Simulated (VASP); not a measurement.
## Sc3PIr4: single point with PBE

Crystal: Sc3PIr4.

```
Sc P Ir
1.0
     5.23861    0.00000    0.00000
     0.00000    5.23861    0.00000
     0.00000    0.00000    5.23861
Sc P Ir
3 1 4
Direct
  0.00000 0.00000 0.50000
  0.00000 0.50000 0.00000
  0.50000 0.00000 0.00000
  0.50000 0.50000 0.50000
  0.00000 0.00000 0.00000
  0.50000 0.50000 0.00000
  0.50000 0.00000 0.50000
  0.00000 0.50000 0.50000
```

The cell was generated, and may not be a known phase.

- Program: VASP 6.6.1
- Task: single point
- Functional: PBE
- Potentials or basis: VASP PAW PBE potentials, release 64 (Sc_sv, P, Ir)
- Cutoff: 500 eV
- k mesh: 3 × 3 × 3
- Occupations: gaussian, width 0.2 eV
- Spin: no spin polarisation

| Property | Result |
| --- | --- |
| Pressure | 1.1 GPa |
| Band gap on the k mesh | zero (bands 37 and 38 overlap by 0.39 eV) |

Levels at points of the mesh, in eV from the Fermi level:
```
           k point  band 33  band 34  band 35  band 36  band 37  band 38  band 39  band 40  band 41  band 42
(0.00, 0.00, 0.00)    -0.79    -0.37    -0.37    -0.37    -0.36    -0.36    -0.36     2.13     2.32     2.32
```

It took 80 s on 1 thread of Intel(R) Xeon(R) Processor (Emerald Rapids), on a shared host, peak memory 0.26 GiB.

Caveat: the k points lie up to 0.40 Å⁻¹ apart; spin-orbit coupling is left out, which moves the levels of the heavy elements.
